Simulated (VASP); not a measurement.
# ZnSe in VASP: further runs

The runs below take ZnSe through single point, with PBEsol.

Everything below comes from runs of VASP 6.6.1. Logs are shortened: lines on timing, memory, paths and dates and some standing lists are left out, and cuts for length are marked.

## (1) The cell of the first run

Symmetry: F222, No. 22, orthorhombic system. Conventional cell: a = 5.551 Å, b = 5.562 Å, c = 5.641 Å, α = 90.00°, β = 90.00°, γ = 90.00°. Within 3.2 Å of Zn (site symmetry 222) lie 4 Se at 2.42 Å. Se (site symmetry 222) has 4 Zn at 2.42 Å within 3.2 Å.

## (2) Single point, PBEsol (strained)

Contents of INCAR:

```
  ALGO = Normal
  EDIFF = 1E-6
  ENCUT = 520
  GGA = PS
  ISIF = 2
  ISMEAR = 0
  LASPH = True
  LCHARG = False
  LREAL = False
  LWAVE = False
  NBANDS = 16
  NELM = 60
  PREC = Accurate
  SIGMA = 0.02
```

Contents of KPOINTS:

```
k-points
0
Gamma
  8 8 8
```

Contents of POSCAR:

```
ZnSe
1.0
    0.0000000000      2.7809779680      2.7753103680
    2.8206511680      0.0000000000      2.7753103680
    2.8206511680      2.7809779680      0.0000000000
Zn Se
1 1
Direct
    0.0000000000      0.0000000000      0.0000000000
    0.7500000000      0.7500000000      0.7500000000
```

Potentials or basis: VASP PAW PBE potentials, release 64 (Zn, Se).

Run with:

```sh
$ cat potpaw_PBE.64/Zn/POTCAR potpaw_PBE.64/Se/POTCAR > POTCAR
$ mpirun -np 1 vasp_std > vasp.out
```

OUTCAR:

```text
EDIFF = 1E-6
   ENCUT = 520
   GGA = PS
   ISIF = 2
   ISMEAR = 0
   LASPH = True
   LREAL = False
   NELM = 60
   PREC = Accurate

 ion  position               nearest neighbor table
   1  0.000  0.000  0.000-   2 2.42   2 2.42   2 2.42   2 2.42
   2  0.750  0.750  0.750-   1 2.42   1 2.42   1 2.42   1 2.42

  LATTYP: Found a face centered orthorhombic cell.
 ALAT       =     5.5506207360
 B/A-ratio  =     1.0020421500
 C/A-ratio  =     1.0163371998

  Lattice vectors:

 A1 = (   2.8206511680,  -2.7809779680,   0.0000000000)
 A2 = (   2.8206511680,   0.0000000000,   2.7753103680)
 A3 = (   0.0000000000,  -2.7809779680,   2.7753103680)

Analysis of symmetry for initial positions (statically):
=====================================================================
 Subroutine PRICEL returns:
 Original cell was already a primitive cell.

 Routine SETGRP: Setting up the symmetry group for a
 face centered orthorhombic supercell.

 Subroutine GETGRP returns: Found  4 space group operations
 (whereof  4 operations were pure point group operations)
 out of a pool of  8 trial point group operations.

The static configuration has the point symmetry D_2 .

Analysis of symmetry for dynamics (positions and initial velocities):
=====================================================================
 Subroutine PRICEL returns:
 Original cell was already a primitive cell.

 Routine SETGRP: Setting up the symmetry group for a
 face centered orthorhombic supercell.

 Subroutine GETGRP returns: Found  4 space group operations
 (whereof  4 operations were pure point group operations)
 out of a pool of  8 trial point group operations.

The dynamic configuration has the point symmetry D_2 .

 Subroutine INISYM returns: Found  4 space group operations
 (whereof  4 operations are pure point group operations),
 and found     1 'primitive' translations

----------------------------------------------------------------------------------------

                                     Primitive cell

  volume of cell :      43.5400

  direct lattice vectors                    reciprocal lattice vectors
     0.000000000  2.780977968  2.775310368    -0.177264032  0.179792866  0.180160030
     2.820651168  0.000000000  2.775310368     0.177264032 -0.179792866  0.180160030
     2.820651168  2.780977968  0.000000000     0.177264032  0.179792866 -0.180160030

  length of vectors
     3.928891205  3.957072232  3.961049289     0.310170354  0.310170354  0.310170354

  position of ions in fractional coordinates (direct lattice)
     0.000000000  0.000000000  0.000000000
     0.750000000  0.750000000  0.750000000

  ion indices of the primitive-cell ions
   primitive index   ion index
                 1           1
                 2           2

----------------------------------------------------------------------------------------

 KPOINTS: k-points

Automatic generation of k-mesh.
 Grid dimensions read from file:
 generate k-points for:    8    8    8

 Generating k-lattice:

  Cartesian coordinates                     Fractional coordinates (reciprocal lattice)
    -0.022158004  0.022474108  0.022520004     0.125000000 -0.000000000  0.000000000
     0.022158004 -0.022474108  0.022520004    -0.000000000  0.125000000  0.000000000
     0.022158004  0.022474108 -0.022520004     0.000000000  0.000000000  0.125000000

  Length of vectors
     0.038771294  0.038771294  0.038771294

  Shift w.r.t. Gamma in fractional coordinates (k-lattice)
     0.000000000  0.000000000  0.000000000

 Subroutine IBZKPT returns following result:
 ===========================================

 Found     95 irreducible k-points:

 Following reciprocal coordinates:
            Coordinates               Weight
  0.000000  0.000000  0.000000      1.000000
  0.125000 -0.000000  0.000000      8.000000
  0.250000 -0.000000  0.000000      8.000000
  0.375000  0.000000  0.000000      8.000000
  0.500000 -0.000000  0.000000      4.000000
  0.125000  0.125000  0.000000      2.000000
[... 16 lines left out ...]
  0.250000 -0.000000  0.125000      8.000000
  0.375000  0.000000  0.125000      8.000000
 [... further k-points ...]
   k-points           NKPTS =     95   k-points in BZ     NKDIM =     95   number of bands    NBANDS=     16
   number of dos      NEDOS =    301   number of ions     NIONS =      2
   total plane-waves  NPLWV =  27000
   dimension x,y,z NGX =    30 NGY =   30 NGZ =   30
   dimension x,y,z NGXF=    60 NGYF=   60 NGZF=   60
   ions per type =               1   1
   NGX,Y,Z   is equivalent  to a cutoff of  12.69, 12.60, 12.59 a.u.
   NGXF,Y,Z  is equivalent  to a cutoff of  25.39, 25.21, 25.18 a.u.
 SYSTEM =  unknown system
   PREC   = accura    normal or accurate (medium, high low for compatibility)
   ISTART =      0    job   : 0-new  1-cont  2-samecut
   ICHARG =      2    charge: 1-file 2-atom 10-const
   ISPIN  =      1    spin polarized calculation?
   LNONCOLLINEAR =      F non collinear calculations
   LSORBIT =      F    spin-orbit coupling
   LASPH  =      T    aspherical Exc in radial PAW
   ENCUT  =  520.0 eV  38.22 Ry    6.18 a.u.   7.31  7.36  7.36*2*pi/ulx,y,z
   NELM   =     60;   NELMIN=  2; NELMDL= -5     # of ELM steps
   EDIFF  = 0.1E-05   stopping-criterion for ELM
   LREAL  =      F    real-space projection
   EDIFFG = 0.1E-04   stopping-criterion for IOM
   NSW    =      0    number of steps for IOM
   IBRION =     -1    ionic relax: 0-MD 1-quasi-New 2-CG
   NFREE  =      0    steps in history (QN), initial steepest desc. (CG)
   ISIF   =      2    stress and relaxation
   ISYM   =      2    0-nonsym 1-usesym 2-fastsym
   POTIM  = 0.5000    time-step for ionic-motion
   TEBEG  =    0.0;   TEEND  =   0.0 temperature during run
   PSTRESS=    0.0 pullay stress
   NELECT =      18.0000    total number of electrons
   NUPDOWN=      -1.0000    fix difference up-down
   EMIN   =  10.00;   EMAX   =-10.00  energy-range for DOS
   EFERMI =   0.00;   METHOD = LEGACY
   ISMEAR =     0;   SIGMA  =   0.02  broadening in eV -4-tet -1-fermi 0-gaus
   EFERMI_NEDOS =   21; number of points for ismear=-14 and -15
   IALGO  =     38    algorithm
   IMIX   =      4    mixing-type and parameters
     AMIX     =   0.40;   BMIX     =  1.00
     AMIX_MAG =   1.60;   BMIX_MAG =  1.00
  volume/ion in A,a.u.               =      21.77       146.91
  Fermi-wavevector in a.u.,A,eV,Ry     =   1.219559  2.304632 20.236276  1.487324
  Thomas-Fermi vector in A             =   2.354807
   LORBIT       =      0    0 simple, 1 ext, 2 COOP (PROOUT), +10 PAW based schemes
   GGA     = PS    functional components
   LHFCALC =     F    Hartree Fock is set to
   AEXX    =    0.0000 exact exchange contribution
   IVDW    =     0    specifies the selected vdW correction
   LEPSILON=     F    determine dielectric tensor
   LRPA    =     F    only Hartree local field effects (RPA)
 non-spin polarized calculation
 Gauss-broadening in eV      SIGMA  =   0.02
  energy-cutoff  :      520.00
  volume of cell :       43.54
 maximum number of plane-waves:      1195
 NGX is ok and might be reduce to    30
   NGX = 15   NGY = 15   NGZ = 15

 number of electron      17.9999985 magnetization

 Free energy of the ion-electron system (eV)
  ---------------------------------------------------
  ext. energy  EPLUGINS =         0.00000000
  ---------------------------------------------------
  free energy    TOTEN  =        -6.76391077 eV

  energy without entropy =       -6.76391077  energy(sigma->0) =       -6.76391077

 E-fermi :   2.0364     XC(G=0):  -9.7296

 val. band max:        1.9014086626   @ k =   0.0000   0.0000   0.0000
 cond. band min:       3.2262369465   @ k =   0.0000   0.0000   0.0000
 fundamental gap:      1.3248282840
 Fermi energy:         2.0363672026

 k-point     1 :       0.0000    0.0000    0.0000
  band No.  band energies     occupation
      1     -11.7040      2.00000
      2      -4.8568      2.00000
      3      -4.8500      2.00000
      4      -4.8491      2.00000
      5      -4.4410      2.00000
      6      -4.4371      2.00000
[... 8 lines left out ...]
     15      13.2482      0.00000
     16      13.5429      0.00000

 k-point     2 :       0.1250   -0.0000    0.0000
  band No.  band energies     occupation
      1     -11.5935      2.00000
      2      -4.8502      2.00000
      3      -4.8362      2.00000
      4      -4.8317      2.00000
      5      -4.4423      2.00000
      6      -4.4392      2.00000
[... 8 lines left out ...]
     15      12.6392      0.00000
     16      12.6837      0.00000

 k-point     3 :       0.2500   -0.0000    0.0000
  band No.  band energies     occupation
      1     -11.3050      2.00000
      2      -4.8054      2.00000
      3      -4.7968      2.00000
      4      -4.7923      2.00000
      5      -4.4395      2.00000
      6      -4.4390      2.00000
[... 8 lines left out ...]
     15      12.3308      0.00000
     16      12.5192      0.00000

 k-point     4 :       0.3750    0.0000    0.0000
  band No.  band energies     occupation
      1     -10.9775      2.00000
      2      -4.7700      2.00000
      3      -4.7607      2.00000
      4      -4.6040      2.00000
      5      -4.4285      2.00000
      6      -4.4256      2.00000
[... 8 lines left out ...]
     15      13.4505      0.00000
     16      13.5133      0.00000

 k-point     5 :       0.5000   -0.0000    0.0000
  band No.  band energies     occupation
      1     -10.8271      2.00000
      2      -4.7608      2.00000
      3      -4.7505      2.00000
      4      -4.4205      2.00000
      5      -4.4166      2.00000
      6      -4.2652      2.00000
[... 8 lines left out ...]
     15      15.0437      0.00000
     16      15.1730      0.00000

 k-point     6 :       0.1250    0.1250    0.0000
  band No.  band energies     occupation
      1     -11.5550      2.00000
      2      -4.8644      2.00000
      3      -4.8246      2.00000
      4      -4.8169      2.00000
      5      -4.4511      2.00000
      6      -4.4319      2.00000
[... 8 lines left out ...]
     15      13.1886      0.00000
     16      13.5343      0.00000

 k-point     7 :       0.2500    0.1250    0.0000
  band No.  band energies     occupation
      1     -11.3237      2.00000
      2      -4.8542      2.00000
      3      -4.7835      2.00000
      4      -4.7745      2.00000
      5      -4.4575      2.00000
      6      -4.4243      2.00000
[... 8 lines left out ...]
     15      13.3916      0.00000
     16      13.9953      0.00000

 k-point     8 :       0.3750    0.1250    0.0000
  band No.  band energies     occupation
      1     -11.0039      2.00000
      2      -4.7863      2.00000
      3      -4.7447      2.00000
      4      -4.6817      2.00000
      5      -4.4364      2.00000
      6      -4.4148      2.00000
[... 8 lines left out ...]
     15      13.6251      0.00000
     16      14.2738      0.00000

 k-point     9 :       0.5000    0.1250    0.0000
  band No.  band energies     occupation
      1     -10.7870      2.00000
      2      -4.7551      2.00000
      3      -4.7315      2.00000
      4      -4.4799      2.00000
      5      -4.4153      2.00000
      6      -4.2899      2.00000
[... 8 lines left out ...]
     15      14.4310      0.00000
     16      15.1506      0.00000
[... 172 lines left out ...]
 k-point    19 :       0.5000    0.3750   -0.0000
  band No.  band energies     occupation
      1     -10.5688      2.00000
      2      -4.8278      2.00000
      3      -4.5998      2.00000
      4      -4.5786      2.00000
      5      -4.3937      2.00000
      6      -4.2592      2.00000
[... 8 lines left out ...]
     15      15.6050      0.00000
     16      16.4241      0.00000

 k-point    20 :      -0.3750    0.3750   -0.0000
  band No.  band energies     occupation
      1     -10.5448      2.00000
      2      -4.7737      2.00000
      3      -4.6205      2.00000
      4      -4.5279      2.00000
      5      -4.4148      2.00000
      6      -4.1401      2.00000
[... 8 lines left out ...]
     15      13.9146      0.00000
     16      17.5371      0.00000

 k-point    21 :       0.5000    0.5000    0.0000
  band No.  band energies     occupation
      1     -10.5177      2.00000
      2      -4.8581      2.00000
      3      -4.5775      2.00000
      4      -4.5630      2.00000
      5      -4.3838      2.00000
      6      -4.2379      2.00000
[... 8 lines left out ...]
     15      15.8781      0.00000
     16      16.3451      0.00000

 k-point    22 :       0.1250    0.0000    0.1250
  band No.  band energies     occupation
      1     -11.5556      2.00000
      2      -4.8651      2.00000
      3      -4.8246      2.00000
      4      -4.8159      2.00000
      5      -4.4515      2.00000
      6      -4.4316      2.00000
[... 8 lines left out ...]
     15      13.1768      0.00000
     16      13.5580      0.00000

 k-point    23 :       0.2500   -0.0000    0.1250
  band No.  band energies     occupation
      1     -11.3246      2.00000
      2      -4.8546      2.00000
      3      -4.7835      2.00000
      4      -4.7735      2.00000
      5      -4.4580      2.00000
      6      -4.4242      2.00000
[... 8 lines left out ...]
     15      13.3990      0.00000
     16      14.0022      0.00000

 k-point    24 :       0.3750    0.0000    0.1250
  band No.  band energies     occupation
      1     -11.0049      2.00000
      2      -4.7870      2.00000
      3      -4.7439      2.00000
      4      -4.6812      2.00000
      5      -4.4371      2.00000
      6      -4.4149      2.00000
[... 8 lines left out ...]
     15      13.6171      0.00000
     16      14.2717      0.00000

 [... further k-points ...]
[... 5 lines left out ...]
  --------------------------------------------------------------------------------------
  -------------------------------------------------------------------------------------
  Total        0.4716879      0.6107887      0.6287845      0.0000000      0.0000000      0.0000000
  in kB       17.3570862     22.4756942     23.1378995      0.0000000      0.0000000      0.0000000
  external PRESSURE =      20.9902266 kB  Pullay stress =       0.0000000 kB

 VOLUME and BASIS-vectors are now :
 -----------------------------------------------------------------------------
  energy-cutoff  :      520.00
  volume of cell :       43.54
      direct lattice vectors                 reciprocal lattice vectors
     0.000000000  2.780977968  2.775310368    -0.177264032  0.179792866  0.180160030
     2.820651168  0.000000000  2.775310368     0.177264032 -0.179792866  0.180160030
     2.820651168  2.780977968  0.000000000     0.177264032  0.179792866 -0.180160030

 POSITION                                       TOTAL-FORCE (eV/Angst)
 -----------------------------------------------------------------------------------
      0.00000      0.00000      0.00000         0.000000     -0.000000      0.000000
      4.23098      4.17147      4.16297        -0.000000      0.000000     -0.000000
 -----------------------------------------------------------------------------------
    total drift:                               -0.000001     -0.000001     -0.000001

  FREE ENERGIE OF THE ION-ELECTRON SYSTEM (eV)
  ---------------------------------------------------
  free  energy   TOTEN  =        -6.7639107654 eV

  energy  without entropy=       -6.7639107654  energy(sigma->0) =       -6.76391077
```

Wall time 92 s (1 thread of Intel Xeon 8259CL, shared host); peak memory 0.21 GiB.

What came out:

```
Free energy            : -6.7639 eV
Pressure               : 2.1 GPa
Band gap on the k mesh : 1.32 eV
```

Caveat: the cell differs from its parent crystal (strained); the PAW data sets were made with another functional, which shifts forces and pressure a little.

(Part 1 of 2 ends here.)
